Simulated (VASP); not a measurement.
## Cu: relaxation of cell and atoms with PBEsol

Cu:

```
Cu
1.0
     2.46750    0.00000    0.00000
    -1.23375    2.13692    0.00000
     0.00000    0.00000    4.03017
Cu
2
Cartesian
  0.0000 1.4246 1.0075
  1.2337 0.7123 3.0226
```

This isn't the form of Cu at room conditions, which is fcc.

```
Program                : VASP 6.6.1
Task                   : relaxation of cell and atoms
Functional             : PBEsol
Potentials or basis    : VASP PAW PBE potentials, release 64 (Cu)
Cutoff                 : 600 eV
k mesh                 : 18 × 18 × 10
Occupations            : gaussian, width 0.1 eV
Spin                   : no spin polarisation
Target pressure        : 12 GPa
Dipole correction      : no
Further INCAR settings : ALGO = Normal; EDIFF = 1e-06; IBRION = 2; EDIFFG = -0.008; NSW = 70; ISIF = 3
```

```yaml
Relaxed_volume: 10.69 Å³/atom
Relaxed_cell: a = 2.472 Å, b = 2.472 Å, c = 4.038 Å, α = 90.00°, β = 90.00°, γ = 120.00°
Space_group_after_relaxing_to_0.1_Å: P6_3/mmc (No. 194)
Energy_change_on_relaxing_the_run_minimises_the_enthalpy: -4.9 meV/atom
Ionic_steps: 3
Pressure_after_relaxing: 12.0 GPa
Band_gap_on_the_k_mesh: zero (bands 11 and 12 overlap by 6.37 eV)
```

The path:
| step | energy change (eV) | largest force (eV/Å) | pressure (GPa) | volume (Å³) |
| --- | --- | --- | --- | --- |
| 1 | 0.0000 | 0.0000 | 13.22 | 21.25 |
| 2 | -0.0187 | 0.0000 | 10.68 | 21.50 |
| 3 | -0.0097 | 0.0000 | 12.01 | 21.37 |

Final structure:
```yaml
crystal:
  lattice:
    - [2.47229, 0.00000, 0.00000]
    - [-1.23614, 2.14106, 0.00000]
    - [0.00000, 0.00000, 4.03786]
  atoms:
    - { symbol: Cu, position: [0.33333, 0.66667, 0.25000] }
    - { symbol: Cu, position: [0.66667, 0.33333, 0.75000] }
```

Levels at points of the mesh, in eV from the Fermi level:
```tsv
k point	band 7	band 8	band 9	band 10	band 11	band 12	band 13	band 14	band 15
(0.00, 0.00, 0.00)	-2.98	-2.64	-2.64	-1.77	-1.77	-1.27	4.33	22.22	23.33
(0.50, 0.00, 0.00)	-2.94	-1.66	-1.61	-1.55	0.05	1.82	8.27	8.77	11.36
(0.00, 0.00, 0.50)	-3.27	-3.27	-2.03	-2.03	-2.03	-2.03	13.35	13.35	22.95
(0.50, 0.00, 0.50)	-2.00	-2.00	-1.59	-1.59	0.43	0.43	5.46	5.46	17.19
```

Run time: 2.2 min on 1 thread of Intel(R) Xeon(R) Platinum 8259CL CPU @ 2.50GHz (Skylake/Cascade Lake), with other jobs on the host, peak memory 0.2 GiB.

Caveat: the cell is relaxed towards a set pressure, so the run minimises the enthalpy, not the energy; the PAW data sets were made with another functional, which shifts forces and pressure a little.
